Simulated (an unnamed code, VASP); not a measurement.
**Two plane-wave programs on BN**

```xyz
2
Lattice="0.0000 1.8075 1.8075 1.8075 0.0000 1.8075 1.8075 1.8075 0.0000" Properties=species:S:1:pos:R:3 pbc="T T T"
B     0.0000    0.0000    0.0000
N     2.7113    2.7113    2.7113
```

Alike in both runs: task electric field gradients; functional r2SCAN; k mesh 13 × 13 × 13; occupations fermi-dirac, width 0.03 eV; no spin polarisation.

```csv
,VASP,unnamed code
version,VASP 6.6.1,unnamed code
potentials or method,"VASP PAW PBE potentials, release 64 (B_h, N_h)","PAW with the unnamed code's default frozen-core files, scalar-relativistic"
plane-wave cutoff (eV),1080,500
valence electrons in the cell,8,8
```

|  | VASP | unnamed code | unnamed code less VASP |
| --- | --- | --- | --- |
| gap on the k mesh at the Fermi level (eV) | 5.07 | 5.07 | +0.006 |

VASP's potentials were made for PBE, not for r2SCAN. The functional is the same, so the differences come from potentials, cutoffs and numerics.

Run times:

|  | VASP | unnamed code |
| --- | --- | --- |
| wall time | not given | 4.4 s |
| run on | 1 core | 1 thread |
| processor | AMD EPYC 7R43 (Zen 3) | AMD EPYC 7R43 (Zen 3) |
| launch command | `mpirun -np 1 vasp_std > vasp.out` | `dft run input.yaml --threads 1 --pin off --max-ram 2048MiB --backend cpu --events-out ev --progress --plain --runs-dir out` |

Each time is that of a single run on a shared host, so it is rough. A time includes anything else that the run computed. The unnamed code was a development build.
